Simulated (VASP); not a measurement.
# Cd5HgO6 (Cmmm) in VASP: single point with PBE

Aim: the single point of Cd5HgO6 with PBE.

Program: VASP 6.6.1. These are calculated values, not measurements. Logs are shortened: lines on timing, memory, paths and dates and some standing lists are left out, and cuts for length are marked.

### 1 The cell of the first run

Symmetry: Cmmm, No. 65, orthorhombic system. The conventional cell has a = 4.780 Å, b = 14.497 Å, c = 4.776 Å, α = 90.00°, β = 90.00°, γ = 90.00°. Cd (site symmetry m2m) has 6 O at 2.39 to 2.44 Å within 3.2 Å. Cd (site symmetry mmm) has 6 O at 2.39 Å within 3.2 Å. Cd (site symmetry m2m) has 6 O at 2.35 to 2.41 Å within 3.1 Å. Hg (site symmetry mmm) has 6 O at 2.39 to 2.49 Å within 3.2 Å. O (site symmetry m2m) has 5 Cd at 2.35 to 2.39 Å and 1 Hg at 2.49 Å within 3.1 Å. Within 3.2 Å of O (site symmetry mmm) lie 4 Cd at 2.39 to 2.41 Å and 2 Hg at 2.39 Å. O (site symmetry m2m) has 6 Cd at 2.39 to 2.42 Å within 3.2 Å. Within 3.2 Å of O (site symmetry mmm) lie 2 Hg at 2.39 Å and 4 Cd at 2.39 to 2.44 Å.

### 2 Single point, PBE

INCAR

```
SYSTEM = Cd5HgO6
ALGO = Fast
EDIFF = 1E-6
ENCUT = 520
GGA = PE
ISIF = 2
ISMEAR = 0
LASPH = .TRUE.
LCHARG = .FALSE.
LREAL = .FALSE.
LWAVE = .FALSE.
NBANDS = 66
NELM = 60
PREC = Accurate
SIGMA = 0.1
```

KPOINTS

```
k-points
0
G
  8 8 8
  0 0 0
```

POSCAR

```
Cd5HgO6
1.0
    2.3897746763     -7.2482706928      0.0000000000
    2.3897746763      7.2482706928      0.0000000000
    0.0000000000      0.0000000000      4.7756557211
Cd Hg O
5 1 6
Direct
    0.8319694275      0.1680305725      0.0000000000
    0.1680305725      0.8319694275      0.0000000000
    0.5000000000      0.5000000000      0.0000000000
    0.3337437401      0.6662562599      0.5000000000
    0.6662562599      0.3337437401      0.5000000000
    0.0000000000      0.0000000000      0.5000000000
    0.1716931004      0.8283068996      0.5000000000
    0.5000000000      0.5000000000      0.5000000000
    0.8283068996      0.1716931004      0.5000000000
    0.6647311482      0.3352688518      0.0000000000
    0.0000000000      0.0000000000      0.0000000000
    0.3352688518      0.6647311482      0.0000000000
```

Potentials or basis: VASP PAW PBE potentials, release 64 (Cd, Hg, O).

Run with:

```sh
$ cat potpaw_PBE.64/Cd/POTCAR potpaw_PBE.64/Hg/POTCAR potpaw_PBE.64/O/POTCAR > POTCAR
$ mpirun -np 1 vasp_std > vasp.out
```

OUTCAR:

```text
SYSTEM = Cd5HgO6
   EDIFF = 1E-6
   ENCUT = 520
   GGA = PE
   ISIF = 2
   ISMEAR = 0
   LASPH = .TRUE.
   LREAL = .FALSE.
   NELM = 60
   PREC = Accurate

 ion  position               nearest neighbor table
   1  0.832  0.168  0.000-   9 2.39   9 2.39  12 2.39  12 2.39  10 2.42  11 2.44   2 3.37   2 3.37
                             4 3.38   4 3.38   4 3.38   4 3.38   5 3.39   5 3.39   6 3.41   6 3.41
   2  0.168  0.832  0.000-   7 2.39   7 2.39  10 2.39  10 2.39  12 2.42  11 2.44   1 3.37   1 3.37
                             5 3.38   5 3.38   5 3.38   5 3.38   4 3.39   4 3.39   6 3.41   6 3.41
   3  0.500  0.500  0.000-   8 2.39   8 2.39  12 2.39  10 2.39  11 2.39  11 2.39   6 3.38   6 3.38
                             6 3.38   6 3.38   4 3.39   4 3.39   5 3.39   5 3.39   1 3.41   1 3.41
   4  0.334  0.666  0.500-   7 2.35  12 2.39  12 2.39   9 2.39   9 2.39   8 2.41   1 3.38   1 3.38
                             1 3.38   1 3.38   2 3.39   2 3.39   3 3.39   3 3.39   6 3.39   6 3.39
   5  0.666  0.334  0.500-   9 2.35  10 2.39  10 2.39   7 2.39   7 2.39   8 2.41   2 3.38   2 3.38
                             2 3.38   2 3.38   1 3.39   1 3.39   3 3.39   3 3.39   6 3.39   6 3.39
   6  0.000  0.000  0.500-  11 2.39  11 2.39   8 2.39   8 2.39   9 2.49   7 2.49   3 3.38   3 3.38
                             3 3.38   3 3.38   4 3.39   4 3.39   5 3.39   5 3.39   2 3.41   2 3.41
   7  0.172  0.828  0.500-   4 2.35   2 2.39   2 2.39   5 2.39   5 2.39   6 2.49
   8  0.500  0.500  0.500-   3 2.39   3 2.39   6 2.39   6 2.39   5 2.41   4 2.41
   9  0.828  0.172  0.500-   5 2.35   1 2.39   1 2.39   4 2.39   4 2.39   6 2.49
  10  0.665  0.335  0.000-   5 2.39   5 2.39   3 2.39   2 2.39   2 2.39   1 2.42
  11  0.000  0.000  0.000-   6 2.39   6 2.39   3 2.39   3 2.39   1 2.44   2 2.44
  12  0.335  0.665  0.000-   4 2.39   4 2.39   3 2.39   1 2.39   1 2.39   2 2.42

  LATTYP: Found a base centered orthorhombic cell.
 ALAT       =     4.7795493526
 B/A-ratio  =     3.0330351914
 C/A-ratio  =     0.9991853559

  Lattice vectors:

 A1 = (   2.3897746763,  -7.2482706928,   0.0000000000)
 A2 = (   2.3897746763,   7.2482706928,   0.0000000000)
 A3 = (   0.0000000000,   0.0000000000,   4.7756557211)

Analysis of symmetry for initial positions (statically):
=====================================================================
 Subroutine PRICEL returns:
 Original cell was already a primitive cell.

 Routine SETGRP: Setting up the symmetry group for a
 base centered orthorhombic supercell.

 Subroutine GETGRP returns: Found  8 space group operations
 (whereof  8 operations were pure point group operations)
 out of a pool of  8 trial point group operations.

The static configuration has the point symmetry D_2h.

Analysis of symmetry for dynamics (positions and initial velocities):
=====================================================================
 Subroutine PRICEL returns:
 Original cell was already a primitive cell.

 Routine SETGRP: Setting up the symmetry group for a
 base centered orthorhombic supercell.

 Subroutine GETGRP returns: Found  8 space group operations
 (whereof  8 operations were pure point group operations)
 out of a pool of  8 trial point group operations.

The dynamic configuration has the point symmetry D_2h.

 Subroutine INISYM returns: Found  8 space group operations
 (whereof  8 operations are pure point group operations),
 and found     1 'primitive' translations

----------------------------------------------------------------------------------------

                                     Primitive cell

  volume of cell :     165.4453

  direct lattice vectors                    reciprocal lattice vectors
     2.389774676 -7.248270693  0.000000000     0.209224746 -0.068981971  0.000000000
     2.389774676  7.248270693  0.000000000     0.209224746  0.068981971  0.000000000
     0.000000000  0.000000000  4.775655721     0.000000000  0.000000000  0.209395329

  length of vectors
     7.632067285  7.632067285  4.775655721     0.220303215  0.220303215  0.209395329

  position of ions in fractional coordinates (direct lattice)
     0.831969427  0.168030573  0.000000000
     0.168030573  0.831969427  0.000000000
     0.500000000  0.500000000  0.000000000
     0.333743740  0.666256260  0.500000000
     0.666256260  0.333743740  0.500000000
     0.000000000  0.000000000  0.500000000
     0.171693100  0.828306900  0.500000000
     0.500000000  0.500000000  0.500000000
     0.828306900  0.171693100  0.500000000
     0.664731148  0.335268852  0.000000000
[... 32 lines left out ...]

  Length of vectors
     0.027537902  0.027537902  0.026174416

  Shift w.r.t. Gamma in fractional coordinates (k-lattice)
     0.000000000  0.000000000  0.000000000

 Subroutine IBZKPT returns following result:
 ===========================================

 Found    105 irreducible k-points:

 Following reciprocal coordinates:
            Coordinates               Weight
  0.000000  0.000000  0.000000      1.000000
  0.125000 -0.000000  0.000000      4.000000
  0.250000 -0.000000  0.000000      4.000000
  0.375000 -0.000000  0.000000      4.000000
  0.500000 -0.000000  0.000000      2.000000
  0.125000  0.125000  0.000000      2.000000
[... 16 lines left out ...]
  0.125000 -0.000000  0.125000      8.000000
  0.250000 -0.000000  0.125000      8.000000
 [... further k-points ...]
   k-points           NKPTS =    105   k-points in BZ     NKDIM =    105   number of bands    NBANDS=     66
   number of dos      NEDOS =    301   number of ions     NIONS =     12
   total plane-waves  NPLWV = 129600
   dimension x,y,z NGX =    60 NGY =   60 NGZ =   36
   dimension x,y,z NGXF=   120 NGYF=  120 NGZF=   72
   ions per type =               5   1   6
   NGX,Y,Z   is equivalent  to a cutoff of  13.07, 13.07, 12.53 a.u.
   NGXF,Y,Z  is equivalent  to a cutoff of  26.14, 26.14, 25.06 a.u.
 SYSTEM =  Cd5HgO6
   PREC   = accura    normal or accurate (medium, high low for compatibility)
   ISTART =      0    job   : 0-new  1-cont  2-samecut
   ICHARG =      2    charge: 1-file 2-atom 10-const
   ISPIN  =      1    spin polarized calculation?
   LNONCOLLINEAR =      F non collinear calculations
   LSORBIT =      F    spin-orbit coupling
   LASPH  =      T    aspherical Exc in radial PAW
   ENCUT  =  520.0 eV  38.22 Ry    6.18 a.u.  14.19 14.19  8.88*2*pi/ulx,y,z
   NELM   =     60;   NELMIN=  2; NELMDL= -5     # of ELM steps
   EDIFF  = 0.1E-05   stopping-criterion for ELM
   LREAL  =      F    real-space projection
   EDIFFG = 0.1E-04   stopping-criterion for IOM
   NSW    =      0    number of steps for IOM
   IBRION =     -1    ionic relax: 0-MD 1-quasi-New 2-CG
   NFREE  =      0    steps in history (QN), initial steepest desc. (CG)
   ISIF   =      2    stress and relaxation
   ISYM   =      2    0-nonsym 1-usesym 2-fastsym
   POTIM  = 0.5000    time-step for ionic-motion
   TEBEG  =    0.0;   TEEND  =   0.0 temperature during run
   PSTRESS=    0.0 pullay stress
   NELECT =     108.0000    total number of electrons
   NUPDOWN=      -1.0000    fix difference up-down
   EMIN   =  10.00;   EMAX   =-10.00  energy-range for DOS
   EFERMI =   0.00;   METHOD = LEGACY
   ISMEAR =     0;   SIGMA  =   0.10  broadening in eV -4-tet -1-fermi 0-gaus
   EFERMI_NEDOS =   21; number of points for ismear=-14 and -15
   IALGO  =     68    algorithm
   IMIX   =      4    mixing-type and parameters
     AMIX     =   0.40;   BMIX     =  1.00
     AMIX_MAG =   1.60;   BMIX_MAG =  1.00
  volume/ion in A,a.u.               =      13.79        93.04
  Fermi-wavevector in a.u.,A,eV,Ry     =   1.420140  2.683676 27.440214  2.016799
  Thomas-Fermi vector in A             =   2.541087
   LORBIT       =      0    0 simple, 1 ext, 2 COOP (PROOUT), +10 PAW based schemes
   GGA     = PE    functional components
   LHFCALC =     F    Hartree Fock is set to
   AEXX    =    0.0000 exact exchange contribution
   IVDW    =     0    specifies the selected vdW correction
   LEPSILON=     F    determine dielectric tensor
   LRPA    =     F    only Hartree local field effects (RPA)
 non-spin polarized calculation
 RMM-DIIS sequential band-by-band and
 Gauss-broadening in eV      SIGMA  =   0.10
  energy-cutoff  :      520.00
  volume of cell :      165.45
 maximum number of plane-waves:      4488
 NGX is ok and might be reduce to    60
   NGX = 29   NGY = 29   NGZ = 17

 number of electron     108.0000004 magnetization

 Free energy of the ion-electron system (eV)
  ---------------------------------------------------
  ext. energy  EPLUGINS =         0.00000000
  ---------------------------------------------------
  free energy    TOTEN  =       -43.99026964 eV

  energy without entropy =      -43.98540121  energy(sigma->0) =      -43.98783543

 E-fermi :   2.0308     XC(G=0): -11.4159

 val. band max:        2.0293312606   @ k =   0.5000  -0.0000   0.3750
 cond. band min:       2.0359352523   @ k =   0.3750  -0.0000   0.5000
 fundamental gap:      0.0066039918
 Fermi energy:         2.0308283246

 k-point     1 :       0.0000    0.0000    0.0000
  band No.  band energies     occupation
      1     -15.4523      2.00000
      2     -15.0001      2.00000
      3     -14.9694      2.00000
      4     -14.8307      2.00000
      5     -14.7259      2.00000
      6     -14.6873      2.00000
[... 1645 lines left out ...]
     65      10.1249      0.00000
     66      11.0229      0.00000

 [... further k-points ...]

------------------------ aborting loop because EDIFF is reached ----------------------------------------

  FORCE on cell =-STRESS in cart. coord.  units (eV):
  Direction    XX          YY          ZZ          XY          YZ          ZX
  --------------------------------------------------------------------------------------
  -------------------------------------------------------------------------------------
  Total        1.2057765      1.0745576      1.2129202      0.0000000      0.0000000      0.0000000
  in kB       11.6767781     10.4060501     11.7459585      0.0000000      0.0000000      0.0000000
  external PRESSURE =      11.2762622 kB  Pullay stress =       0.0000000 kB

 VOLUME and BASIS-vectors are now :
 -----------------------------------------------------------------------------
  energy-cutoff  :      520.00
  volume of cell :      165.45
      direct lattice vectors                 reciprocal lattice vectors
     2.389774676 -7.248270693  0.000000000     0.209224746 -0.068981971  0.000000000
     2.389774676  7.248270693  0.000000000     0.209224746  0.068981971  0.000000000
     0.000000000  0.000000000  4.775655721     0.000000000  0.000000000  0.209395329

 POSITION                                       TOTAL-FORCE (eV/Angst)
 -----------------------------------------------------------------------------------
      2.38977     -4.81241      0.00000         0.000000     -0.001833     -0.000000
      2.38977      4.81241      0.00000         0.000000      0.001833      0.000000
      2.38977      0.00000      0.00000         0.000000      0.000000     -0.000000
      2.38977      2.41014      2.38783         0.000000     -0.015746     -0.000000
      2.38977     -2.41014      2.38783         0.000000      0.015746      0.000000
      0.00000      0.00000      2.38783         0.000000      0.000000     -0.000000
      2.38977      4.75931      2.38783         0.000000      0.012640      0.000000
      2.38977      0.00000      2.38783        -0.000000      0.000000     -0.000000
      2.38977     -4.75931      2.38783         0.000000     -0.012640     -0.000000
      2.38977     -2.38803      0.00000         0.000000     -0.002048     -0.000000
      0.00000      0.00000      0.00000         0.000000      0.000000     -0.000000
      2.38977      2.38803      0.00000         0.000000      0.002048     -0.000000
 -----------------------------------------------------------------------------------
    total drift:                                0.000000     -0.000000      0.000000

  FREE ENERGIE OF THE ION-ELECTRON SYSTEM (eV)
  ---------------------------------------------------
  free  energy   TOTEN  =       -43.9902696417 eV

  energy  without entropy=      -43.9854012114  energy(sigma->0) =      -43.98783543
```

Wall time 39 min (1 thread of Oxide Virtual Turin-like, shared host); peak memory 0.94 GiB.

Results:

* Free energy: -43.9903 eV
* Pressure: 1.1 GPa
* Largest force: 0.016 eV/Å
* Band gap on the k mesh: zero (bands 54 and 55 overlap by 1.43 eV)

Forces in eV/Å, atoms in the order of the input:
```
Cd   0.000 -0.002  0.000
Cd   0.000  0.002  0.000
Cd   0.000  0.000  0.000
Cd   0.000 -0.016  0.000
Cd   0.000  0.016  0.000
Hg   0.000  0.000  0.000
O    0.000  0.013  0.000
O    0.000  0.000  0.000
O    0.000 -0.013  0.000
O    0.000 -0.002  0.000
O    0.000  0.000  0.000
O    0.000  0.002  0.000
```

Stress tensor (GPa, compression positive):
```
1.17 0.00 0.00
0.00 1.04 0.00
0.00 0.00 1.17
```

Caveat: spin-orbit coupling is left out, which moves the levels of the heavy elements.
